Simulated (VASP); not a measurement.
Wanted: the native input for a VASP 6.6.1 run.

| Quantity | Value |
| --- | --- |
| Task | single point |
| Functional | r2SCAN |
| Potentials or basis | VASP PAW PBE potentials, release 64 (In_d, P) |
| Cutoff | 550 eV |
| k mesh | 14 × 14 × 14 |
| Occupations | gaussian, width 0.05 eV |
| Spin | no spin polarisation |
| Dipole correction | no |
| Further INCAR settings | ALGO = Normal; EDIFF = 1e-06; NBANDS = 16 |

The system is InP.

```
In P
1.0
     0.00000    2.96821    2.96821
     2.96821    0.00000    2.96821
     2.96821    2.96821    0.00000
In P
1 1
Cartesian
  0.0000 0.0000 0.0000
  1.4841 1.4841 1.4841
```

One way to write it, as run:

POSCAR

```
InP
1.0
    0.0000000000      2.9682097528      2.9682097528
    2.9682097528      0.0000000000      2.9682097528
    2.9682097528      2.9682097528      0.0000000000
In P
1 1
Direct
    0.0000000000      0.0000000000      0.0000000000
    0.2500000000      0.2500000000      0.2500000000
```

INCAR.step1

```
SYSTEM = InP
  PREC = Accurate
  ENCUT = 550
  ISMEAR = 0
  SIGMA = 0.05
  LREAL = .FALSE.
  LASPH = .TRUE.
  NELM = 120
  NBANDS = 16
  GGA = PE
  ALGO = Normal
  EDIFF = 1E-5
  LWAVE = .TRUE.
  LCHARG = .FALSE.
  GGA_COMPAT = .FALSE.
```

INCAR.step2

```
SYSTEM = InP
  PREC = Accurate
  ENCUT = 550
  EDIFF = 1E-6
  ISMEAR = 0
  SIGMA = 0.05
  LREAL = .FALSE.
  LASPH = .TRUE.
  NELM = 120
  ALGO = Normal
  ISIF = 2
  LWAVE = .FALSE.
  LCHARG = .TRUE.
  METAGGA = R2SCAN
  LMIXTAU = .TRUE.
  LELF = .TRUE.
  LVHAR = .TRUE.
  NBANDS = 16
  ISTART = 1
  GGA_COMPAT = .FALSE.
```

KPOINTS

```
Automatic mesh
0
G
  14 14 14
  0 0 0
```

Potentials or basis: VASP PAW PBE potentials, release 64 (In_d, P).

Command:

```console
$ cat potpaw_PBE.64/In_d/POTCAR potpaw_PBE.64/P/POTCAR > POTCAR
$ cp INCAR.step1 INCAR
$ mpirun -np 1 vasp_std > vasp.out
$ cp INCAR.step2 INCAR
$ mpirun -np 1 vasp_std > vasp.out
```

Results of the run:

```yaml
Pressure: -1.1 GPa
Band_gap_on_the_k_mesh: 0.94 eV
```

Caveat: the PAW data sets were made with another functional, which shifts forces and pressure a little; spin-orbit coupling is left out, which moves the levels of the heavy elements.

Run time: 4 min on 1 thread of Intel Xeon 8481C (shared host), peak memory 0.25 GiB.
